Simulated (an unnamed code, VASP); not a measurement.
Two plane-wave programs on As

The input INCAR:

```
PREC = Accurate
ENCUT = 600
EDIFF = 1E-7
ISMEAR = -1
SIGMA = 0.05
LREAL = False
LASPH = True
NELM = 80
ALGO = Normal
ISIF = 3
LWAVE = False
LCHARG = False
GGA = RP
IBRION = 2
NSW = 60
EDIFFG = -0.01
```

KPOINTS

```
Automatic mesh
0
Gamma
  9 9 9
```

Contents of POSCAR:

```
As
1.0
    1.8807968987      1.0858785957      3.5140619945
   -1.8807968987      1.0858785957      3.5140619945
    0.0000000000     -2.1717571915      3.5140619945
As
2
Direct
    0.2260000000      0.2260000000      0.2260000000
    0.7740000000      0.7740000000      0.7740000000
```

Contents of input.yaml:

```yaml
crystal:
  lattice:
    - [1.8807968987, 1.0858785957, 3.5140619945]
    - [-1.8807968987, 1.0858785957, 3.5140619945]
    - [0.0, -2.1717571915, 3.5140619945]
  atoms:
    - { symbol: As, position: [0.226, 0.226, 0.226] }
    - { symbol: As, position: [0.774, 0.774, 0.774] }
hamiltonian:
  xc: rpbe
  pseudopotentials: { kind: paw }
kpoints:
  mp_grid: { grid: [9, 9, 9] }
scf:
  occupations: { method: fermi_dirac, width: 0.05 }
output:
  forces: true
  stress: true
  eigenvalues: true
  write_density: true
  write_potential: true
  elf: true
  volumetric_format: npy
relax:
  f_tol: 0.01
  max_steps: 40
  cell: { stress_tol: 0.05 }
```

Alike in both runs: task relaxation of cell and atoms; functional RPBE; k mesh 9 × 9 × 9; occupations fermi-dirac, width 0.05 eV; no spin polarisation.

```csv
,VASP,unnamed code
version,VASP 6.6.1,unnamed code
potentials or method,"VASP PAW PBE potentials, release 64 (As)",unnamed-code PAW
plane-wave cutoff (eV),600,420
valence electrons in the cell,10,30
```

The unnamed code gave:

| Quantity | Value |
| --- | --- |
| gap on the k mesh at the Fermi level, each at its own relaxed structure (eV) | 1.66 |
| relaxed volume (Å³/atom) | 39.81 |
| relaxed cell length with the largest relative difference (Å) | 7.227 |

Question: Estimate VASP's values.

Answer: gap on the k mesh at the Fermi level, each at its own relaxed structure (eV): 1.55; relaxed volume (Å³/atom): 36.43; relaxed cell length with the largest relative difference (Å): 6.657.

VASP's potentials were made for PBE, not for RPBE. One of these differences is far larger than is usual between the two programs; its cause wasn't traced. VASP's potentials hold 10 valence electrons a cell and the unnamed code's 30, so a difference there can come from the potentials and not from the codes.

Noted on VASP's run: the volume moved by over 15 %. Noted on the unnamed code's run: the volume moved by over 15 %; odd divisions of the mesh miss points on the zone boundary, where band edges often lie, so the gap on the mesh can be too wide; the plane-wave basis is chosen anew once the cell has moved, so the energies of steps on either side of that aren't comparable.

Time and hardware:

|  | VASP | unnamed code |
| --- | --- | --- |
| wall time | not given | 89 s |
| run on | 1 core | 2 threads |
| processor | Intel Xeon 8259CL | Arm Neoverse V2 |
| launch command | `mpirun -np 1 vasp_std > vasp.out` | `dft run input.yaml --threads 2 --pin off --max-ram 5632MiB --backend cpu --events-out ev --progress --plain --runs-dir out` |

Each run was timed once on a shared host, so it is rough. The unnamed code's time covers its whole relaxation, of 39 steps. The unnamed code was a development build.
